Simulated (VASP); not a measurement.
Crystal: CdS.

```
CELL_PARAMETERS angstrom
0.00000 2.75324 2.75324
2.75324 0.00000 2.75324
2.75324 2.75324 0.00000
ATOMIC_POSITIONS crystal
Cd 0.00000 0.00000 0.00000
S 0.50000 0.50000 0.50000
```

Base run:

| Property | Result |
| --- | --- |
| Program | VASP 6.6.1 |
| Functional | PBEsol |
| Potentials or basis | VASP PAW PBE potentials, release 64 (Cd, S) |
| Cutoff | 500 eV |
| k mesh | 8 × 8 × 8 |
| Occupations | fermi-dirac, width 0.02 eV |
| Spin | no spin polarisation |

Its results: band gap on the k mesh 0.13 eV (least direct gap 1.41 eV); pressure -4.0 GPa.

**Question.** The run is repeated on the same cell with these changes: functional from PBEsol to r2SCAN; cutoff from 500 eV to 550 eV; occupations from fermi-dirac, width 0.02 eV to gaussian, width 0.01 eV. What comes out?

**Answer.** Band gap on the k mesh 0.73 eV (least direct gap 2.15 eV); pressure -1.8 GPa.

Caveats: semilocal functionals underestimate gaps, and a narrow one can read as zero; the PAW data sets were made with another functional, which shifts forces and pressure a little; the cell stands under tension (at least some runs).

A k mesh can miss the band edges.

Wall times with 2 atoms in the input: PBEsol single point, 13 s; r2SCAN single point, 87 s. They ran on one MPI rank of AMD EPYC 7R13 (Zen 3). Launch command: `mpirun -np 1 vasp_std > vasp.out`. The times give a sense of scale, and aren't a controlled comparison. The hosts were shared with other jobs.
